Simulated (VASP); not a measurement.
Crystal: InF (zincblende type).

```xyz
2
Lattice="0.0000 3.0045 3.0045 3.0045 0.0000 3.0045 3.0045 3.0045 0.0000" Properties=species:S:1:pos:R:3 pbc="T T T"
In    0.0000    0.0000    0.0000
F     1.5022    1.5022    1.5022
```

Base run:

```yaml
Program: VASP 6.6.1
Functional: r2SCAN
Potentials_or_basis: VASP PAW PBE potentials, release 64 (In_d, F)
Cutoff: 520 eV
k_mesh: 13 × 13 × 13
Occupations: fermi-dirac, width 0.05 eV
Spin: no spin polarisation
```

Its results: band gap on the k mesh 2.06 eV; pressure -1.6 GPa.

Problem. The run is repeated on the same cell with these changes: functional from r2SCAN to LDA; potentials or basis from VASP PAW PBE potentials, release 64 (In_d, F) to VASP PAW LDA potentials, release 64 (In_d, F). What comes out?

Solution. Band gap on the k mesh 1.86 eV; pressure -3.6 GPa.

Caveats: spin-orbit coupling is left out, which moves the levels of the heavy elements; an odd mesh through Γ misses points on the zone boundary, where band edges can lie; the PAW data sets were made with another functional, which shifts forces and pressure a little (at least some runs); the cell stands under tension (at least some runs).

Cost: of two timed runs behind this (inputs of 2 atoms), the shorter needed 27 s of wall time and the longer 2.2 min, on one MPI rank of Intel Xeon 6975P-C (Granite Rapids). Launch command: `mpirun -np 1 vasp_std > vasp.out`. The hosts were shared with other jobs.
